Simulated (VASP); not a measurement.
# ZrOs (Pm-3m) in VASP: relaxation of volume and atoms at fixed shape with LDA

Aim: the relaxation of volume and atoms at fixed shape of ZrOs with LDA.

All numbers are computed with VASP 6.6.1; they aren't measurements. Logs are shortened: lines on timing, memory, paths and dates and some standing lists are left out, and cuts for length are marked.

### 1 The cell of the first run

It takes space group Pm-3m (No. 221, cubic). The conventional cell has a = 3.263 Å, b = 3.263 Å, c = 3.263 Å, α = 90.00°, β = 90.00°, γ = 90.00°. Zr (site symmetry m-3m) has 8 Os at 2.83 Å and 6 Zr at 3.26 Å within 3.7 Å. Os (site symmetry m-3m) has 8 Zr at 2.83 Å and 6 Os at 3.26 Å within 3.7 Å.

### 2 Relaxation of volume and atoms at fixed shape, LDA

INCAR reads:

```
ALGO = Normal
EDIFF = 1E-7
EDIFFG = -0.01
ENCUT = 600
GGA_COMPAT = F
IBRION = 2
ISIF = 8
ISMEAR = -1
LASPH = T
LCHARG = F
LREAL = F
LWAVE = F
NELM = 120
NELMIN = 4
NSW = 60
PREC = Accurate
SIGMA = 0.05
```

KPOINTS reads:

```
k-points
0
Gamma
  7 7 7
```

POSCAR reads:

```
ZrOs
1.0
    3.2630000000      0.0000000000      0.0000000000
    0.0000000000      3.2630000000      0.0000000000
    0.0000000000      0.0000000000      3.2630000000
Zr Os
1 1
Direct
    0.5000000000      0.5000000000      0.5000000000
    0.0000000000      0.0000000000      0.0000000000
```

Potentials or basis: VASP PAW LDA potentials, release 64 (Zr_sv, Os).

Started as:

```
$ cat potpaw_LDA.64/Zr_sv/POTCAR potpaw_LDA.64/Os/POTCAR > POTCAR
$ mpirun -np 1 vasp_std > vasp.out
```

OUTCAR:

```text
EDIFF = 1E-7
   EDIFFG = -0.01
   ENCUT = 600
   IBRION = 2
   ISIF = 8
   ISMEAR = -1
   LASPH = T
   LREAL = F
   NELM = 120
   NELMIN = 4
   NSW = 60
   PREC = Accurate

 ion  position               nearest neighbor table
   1  0.500  0.500  0.500-   2 2.83   2 2.83   2 2.83   2 2.83   2 2.83   2 2.83   2 2.83   2 2.83

   2  0.000  0.000  0.000-   1 2.83   1 2.83   1 2.83   1 2.83   1 2.83   1 2.83   1 2.83   1 2.83

  LATTYP: Found a simple cubic cell.
 ALAT       =     3.2630000000

  Lattice vectors:

 A1 = (   3.2630000000,   0.0000000000,   0.0000000000)
 A2 = (   0.0000000000,   3.2630000000,   0.0000000000)
 A3 = (   0.0000000000,   0.0000000000,   3.2630000000)

Analysis of symmetry for initial positions (statically):
=====================================================================
 Subroutine PRICEL returns:
 Original cell was already a primitive cell.

 Routine SETGRP: Setting up the symmetry group for a
 simple cubic supercell.

 Subroutine GETGRP returns: Found 48 space group operations
 (whereof 48 operations were pure point group operations)
 out of a pool of 48 trial point group operations.

The static configuration has the point symmetry O_h .

Analysis of symmetry for dynamics (positions and initial velocities):
=====================================================================
 Subroutine PRICEL returns:
 Original cell was already a primitive cell.

 Routine SETGRP: Setting up the symmetry group for a
 simple cubic supercell.

 Subroutine GETGRP returns: Found 48 space group operations
 (whereof 48 operations were pure point group operations)
 out of a pool of 48 trial point group operations.

The dynamic configuration has the point symmetry O_h .

 Subroutine INISYM returns: Found 48 space group operations
 (whereof 48 operations are pure point group operations),
 and found     1 'primitive' translations

----------------------------------------------------------------------------------------

                                     Primitive cell

  volume of cell :      34.7417

  direct lattice vectors                    reciprocal lattice vectors
     3.263000000  0.000000000  0.000000000     0.306466442  0.000000000  0.000000000
     0.000000000  3.263000000  0.000000000     0.000000000  0.306466442  0.000000000
     0.000000000  0.000000000  3.263000000     0.000000000  0.000000000  0.306466442

  length of vectors
     3.263000000  3.263000000  3.263000000     0.306466442  0.306466442  0.306466442

  position of ions in fractional coordinates (direct lattice)
     0.500000000  0.500000000  0.500000000
     0.000000000  0.000000000  0.000000000

  ion indices of the primitive-cell ions
   primitive index   ion index
                 1           1
                 2           2

----------------------------------------------------------------------------------------

 KPOINTS: k-points

Automatic generation of k-mesh.
 Grid dimensions read from file:
 generate k-points for:    7    7    7

 Generating k-lattice:

  Cartesian coordinates                     Fractional coordinates (reciprocal lattice)
     0.043780920  0.000000000  0.000000000     0.142857143  0.000000000  0.000000000
     0.000000000  0.043780920  0.000000000     0.000000000  0.142857143  0.000000000
     0.000000000  0.000000000  0.043780920     0.000000000  0.000000000  0.142857143

  Length of vectors
     0.043780920  0.043780920  0.043780920

  Shift w.r.t. Gamma in fractional coordinates (k-lattice)
     0.000000000  0.000000000  0.000000000

 Subroutine IBZKPT returns following result:
 ===========================================

 Found     20 irreducible k-points:

 Following reciprocal coordinates:
            Coordinates               Weight
  0.000000  0.000000  0.000000      1.000000
  0.142857  0.000000  0.000000      6.000000
  0.285714  0.000000  0.000000      6.000000
  0.428571  0.000000  0.000000      6.000000
  0.142857  0.142857  0.000000     12.000000
  0.285714  0.142857  0.000000     24.000000
[... 12 lines left out ...]
  0.428571  0.428571  0.285714     24.000000
  0.428571  0.428571  0.428571      8.000000
   k-points           NKPTS =     20   k-points in BZ     NKDIM =     20   number of bands    NBANDS=     14
   number of dos      NEDOS =    301   number of ions     NIONS =      2
   total plane-waves  NPLWV =  21952
   dimension x,y,z NGX =    28 NGY =   28 NGZ =   28
   dimension x,y,z NGXF=    56 NGYF=   56 NGZF=   56
   ions per type =               1   1
   NGX,Y,Z   is equivalent  to a cutoff of  14.27, 14.27, 14.27 a.u.
   NGXF,Y,Z  is equivalent  to a cutoff of  28.53, 28.53, 28.53 a.u.
 SYSTEM =  unknown system
   PREC   = accura    normal or accurate (medium, high low for compatibility)
   ISTART =      0    job   : 0-new  1-cont  2-samecut
   ICHARG =      2    charge: 1-file 2-atom 10-const
   ISPIN  =      1    spin polarized calculation?
   LNONCOLLINEAR =      F non collinear calculations
   LSORBIT =      F    spin-orbit coupling
   LASPH  =      T    aspherical Exc in radial PAW
   ENCUT  =  600.0 eV  44.10 Ry    6.64 a.u.   6.52  6.52  6.52*2*pi/ulx,y,z
   NELM   =    120;   NELMIN=  4; NELMDL= -5     # of ELM steps
   EDIFF  = 0.1E-06   stopping-criterion for ELM
   LREAL  =      F    real-space projection
   EDIFFG = -.1E-01   stopping-criterion for IOM
   NSW    =     60    number of steps for IOM
   IBRION =      2    ionic relax: 0-MD 1-quasi-New 2-CG
   NFREE  =      1    steps in history (QN), initial steepest desc. (CG)
   ISIF   =      8    stress and relaxation
   ISYM   =      2    0-nonsym 1-usesym 2-fastsym
   POTIM  = 0.5000    time-step for ionic-motion
   TEBEG  =    0.0;   TEEND  =   0.0 temperature during run
   PSTRESS=    0.0 pullay stress
   NELECT =      20.0000    total number of electrons
   NUPDOWN=      -1.0000    fix difference up-down
   EMIN   =  10.00;   EMAX   =-10.00  energy-range for DOS
   EFERMI =   0.00;   METHOD = LEGACY
   ISMEAR =    -1;   SIGMA  =   0.05  broadening in eV -4-tet -1-fermi 0-gaus
   EFERMI_NEDOS =   21; number of points for ismear=-14 and -15
   IALGO  =     38    algorithm
   IMIX   =      4    mixing-type and parameters
     AMIX     =   0.40;   BMIX     =  1.00
     AMIX_MAG =   1.60;   BMIX_MAG =  1.00
  volume/ion in A,a.u.               =      17.37       117.22
  Fermi-wavevector in a.u.,A,eV,Ry     =   1.361866  2.573554 25.234445  1.854679
  Thomas-Fermi vector in A             =   2.488405
   LORBIT       =      0    0 simple, 1 ext, 2 COOP (PROOUT), +10 PAW based schemes
   GGA     = CA    functional components
   LHFCALC =     F    Hartree Fock is set to
   AEXX    =    0.0000 exact exchange contribution
   IVDW    =     0    specifies the selected vdW correction
   LEPSILON=     F    determine dielectric tensor
   LRPA    =     F    only Hartree local field effects (RPA)
 conjugate gradient relaxation of ions
 non-spin polarized calculation
  energy-cutoff  :      600.00
  volume of cell :       34.74
 maximum number of plane-waves:      1189
 NGX is ok and might be reduce to    28

--------------------------------------- Ionic step        1  -------------------------------------------

 number of electron      20.0000000 magnetization

 Free energy of the ion-electron system (eV)
  ---------------------------------------------------
  ext. energy  EPLUGINS =         0.00000000
  ---------------------------------------------------
  free energy    TOTEN  =       -23.05426057 eV

  energy without entropy =      -23.05009505  energy(sigma->0) =      -23.05217781

------------------------ aborting loop because EDIFF is reached ----------------------------------------

  FORCE on cell =-STRESS in cart. coord.  units (eV):
  Direction    XX          YY          ZZ          XY          YZ          ZX
  --------------------------------------------------------------------------------------
  -------------------------------------------------------------------------------------
  Total       -1.4004084     -1.4004084     -1.4004084      0.0000000      0.0000000     -0.0000000
  in kB      -64.5823840    -64.5823840    -64.5823840      0.0000000      0.0000000     -0.0000000
  external PRESSURE =     -64.5823840 kB  Pullay stress =       0.0000000 kB
[... 21 lines left out ...]
  energy  without entropy=      -23.0500950534  energy(sigma->0) =      -23.05217781

--------------------------------------- Ionic step        2  -------------------------------------------

 number of electron      20.0000000 magnetization

 E-fermi :  10.9314     XC(G=0): -13.3727

 val. band max:       10.8047624842   @ k =   0.4286   0.4286   0.1429
 cond. band min:      10.9663873369   @ k =   0.4286   0.1429   0.0000
 fundamental gap:      0.1616248527
 Fermi energy:        10.9313519915

 k-point     1 :       0.0000    0.0000    0.0000
  band No.  band energies     occupation
      1     -37.2039      2.00000
      2     -15.1838      2.00000
      3     -15.1838      2.00000
      4     -15.1838      2.00000
      5       2.7718      2.00000
      6       5.1256      2.00000
      7       5.1256      2.00000
      8       9.2978      2.00000
      9       9.2978      2.00000
     10       9.2978      2.00000
     11      13.4111      0.00000
     12      13.4111      0.00000
     13      16.9599      0.00000
     14      16.9599      0.00000
[... 390 lines left out ...]
  energy  without entropy=      -23.0696823806  energy(sigma->0) =      -23.07216711

--------------------------------------- Ionic step        4  -------------------------------------------

 number of electron      20.0000000 magnetization

 Free energy of the ion-electron system (eV)
  ---------------------------------------------------
  ext. energy  EPLUGINS =         0.00000000
  ---------------------------------------------------
  free energy    TOTEN  =       -23.07466932 eV

  energy without entropy =      -23.06968210  energy(sigma->0) =      -23.07217571

 E-fermi :   9.9393     XC(G=0): -12.9795

 val. band max:        9.6898420907   @ k =   0.4286   0.4286   0.0000
 cond. band min:       9.9905193142   @ k =   0.4286   0.4286   0.0000
 fundamental gap:      0.3006772234
 Fermi energy:         9.9393088340

 k-point     1 :       0.0000    0.0000    0.0000
  band No.  band energies     occupation
      1     -38.3945      2.00000
      2     -16.3946      2.00000
      3     -16.3946      2.00000
      4     -16.3946      2.00000
      5       2.0314      2.00000
      6       4.6788      2.00000
      7       4.6788      2.00000
      8       8.4303      2.00000
      9       8.4303      2.00000
     10       8.4303      2.00000
     11      12.2202      0.00000
     12      12.2202      0.00000
     13      15.4196      0.00000
     14      15.4196      0.00000
[... 350 lines left out ...]
  FREE ENERGIE OF THE ION-ELECTRON SYSTEM (eV)
  ---------------------------------------------------
  free  energy   TOTEN  =       -23.0746693155 eV

  energy  without entropy=      -23.0696820972  energy(sigma->0) =      -23.07217571

 reached required accuracy - stopping structural energy minimisation
```

Wall time 33 s (1 thread of Intel Xeon 8481C, shared host); peak memory 0.16 GiB.

Results:

```yaml
Free_energy: -23.0747 eV
Relaxed_volume: 16.88 Å³/atom
Relaxed_cell: a = 3.232 Å, b = 3.232 Å, c = 3.232 Å, α = 90.00°, β = 90.00°, γ = 90.00°
Space_group_after_relaxing_to_0.1_Å: Pm-3m (No. 221)
Energy_gained_by_relaxing: 10.2 meV/atom
Ionic_steps: 4
Pressure_after_relaxing: 0.0 GPa
Band_gap_on_the_k_mesh: zero (bands 10 and 11 overlap by 0.67 eV)
```

The path:
| step | energy change (eV) | largest force (eV/Å) | pressure (GPa) | volume (Å³) |
| --- | --- | --- | --- | --- |
| 1 | 0.0000 | 0.0000 | -6.46 | 34.74 |
| 2 | 0.1256 | 0.0000 | 20.65 | 31.34 |
| 3 | -0.0204 | 0.0000 | -0.20 | 33.78 |
| 4 | -0.0204 | 0.0000 | -0.02 | 33.76 |

Final structure:
```cif
data_structure
_symmetry_space_group_name_H-M 'P 1'
_symmetry_Int_Tables_number 1
_cell_length_a 3.2319
_cell_length_b 3.2319
_cell_length_c 3.2319
_cell_angle_alpha 90.000
_cell_angle_beta 90.000
_cell_angle_gamma 90.000
_cell_volume 33.76
loop_
_atom_site_label
_atom_site_type_symbol
_atom_site_fract_x
_atom_site_fract_y
_atom_site_fract_z
_atom_site_occupancy
Zr1 Zr 0.50000 0.50000 0.50000 1
Os1 Os 0.00000 0.00000 0.00000 1
```

Levels at points of the mesh, in eV from the Fermi level:
```tsv
k point	band 7	band 8	band 9	band 10	band 11	band 12	band 13	band 14
(0.00, 0.00, 0.00)	-5.26	-1.51	-1.51	-1.51	2.28	2.28	5.48	5.48
```

Caveat: spin-orbit coupling is left out, which moves the levels of the heavy elements.

The gap in the log of VASP goes by the Fermi energy; the results here count the filled bands.